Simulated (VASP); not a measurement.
**TiGa15As16 (a cell with a defect): single point with PBE**

TiGa15As16 (a cell with a defect):

```xyz
32
Lattice="-5.6650 5.6650 -5.6650 5.6650 5.6650 5.6650 5.6650 -5.6650 -5.6650" Properties=species:S:1:pos:R:3 pbc="T T T"
Ga    0.0255    0.0191    0.0381
Ga    5.7061   -2.8147   -2.8105
Ga    5.6414   -0.0359    0.0339
Ga    5.6282    2.8485    2.8070
Ga    2.8073   -2.8735   -5.6440
Ga    2.8071    2.8658   -0.0276
Ga    2.8353    5.6617    2.8316
Ga    0.0280   -0.0342   -5.7049
Ga   -0.0357    2.8013   -2.8069
Ga   -0.0190    5.6838   -0.0389
Ga    5.7086    2.8047   -2.8572
Ga   -2.7986    2.7935   -5.6908
Ga   -2.8261    5.6637   -2.8347
Ga    2.8613    2.8664   -5.6427
Ga    2.8339    5.6596   -2.8344
Ti    2.8348    0.0030   -2.8401
As    4.2632   -4.2486   -4.2165
As    4.2479   -1.4165   -1.4260
As    4.2174    1.4280    1.4055
As    4.2573    4.2788    4.2611
As    1.4184   -1.4218   -4.2484
As    1.4167    1.4120   -1.4168
As    1.4140    4.2800    1.3994
As    7.0783    1.3761   -1.4030
As   -1.4068    1.3755   -4.2669
As   -1.4470    4.2294   -1.4131
As    4.2570    1.4147   -4.2523
As    4.2642    4.2382   -1.4536
As   -4.2084    4.2301   -4.2537
As    1.4539    1.4264   -7.0782
As    1.4035    4.2375   -4.2178
As    1.4052    7.0824   -1.4503
```

- Program: VASP 6.6.1
- Task: single point
- Functional: PBE
- Potentials or basis: VASP PAW PBE potentials, release 64 (Ga_d, Ti_sv, As)
- Cutoff: 400 eV
- k mesh: 2 × 2 × 2, shifted
- Occupations: fermi-dirac, width 0.01 eV
- Spin: no spin polarisation

```
Largest force : 0.118 eV/Å
```

Forces in eV/Å, atoms in the order of the input:
```
Ga  -0.062 -0.047 -0.033
Ga  -0.049 -0.061 -0.049
Ga   0.072  0.080 -0.038
Ga   0.052 -0.060  0.045
Ga   0.061  0.035 -0.063
Ga   0.057 -0.029  0.079
Ga   0.006 -0.002 -0.011
Ga  -0.072  0.064  0.029
Ga   0.035  0.084 -0.075
Ga   0.061 -0.040  0.025
Ga  -0.043  0.077  0.041
Ga  -0.074  0.031  0.063
Ga  -0.007 -0.006  0.002
Ga  -0.050 -0.044 -0.077
Ga  -0.013  0.006 -0.003
Ti  -0.018 -0.010  0.010
As   0.015  0.039 -0.016
As   0.061 -0.075  0.047
As   0.010 -0.011 -0.032
As   0.024 -0.005  0.002
As  -0.045 -0.074 -0.046
As  -0.047  0.017  0.054
As  -0.019 -0.027  0.017
As  -0.039  0.001  0.016
As   0.032  0.012  0.007
As   0.001  0.010  0.032
As   0.064  0.065 -0.068
As   0.009 -0.029  0.008
As  -0.009  0.004 -0.039
As  -0.011 -0.003  0.046
As  -0.006 -0.035  0.022
As   0.005  0.033  0.006
```

Levels at points of the mesh, in eV from the Fermi level:
```csv
k point,band 141,band 142,band 143,band 144,band 145,band 146,band 147,band 148
"(0.25, 0.25, 0.25)",-1.73,-1.73,-1.73,-0.04,0.00,0.39,0.40,0.40
```

It took 27 min on 1 thread of Intel Xeon 8259CL, on a shared host, peak memory 0.69 GiB.

Caveat: the cell carries a net charge on a neutralising background, which shifts energy and pressure; the cell is charged against a uniform background, so pressure and absolute levels hang on convention.
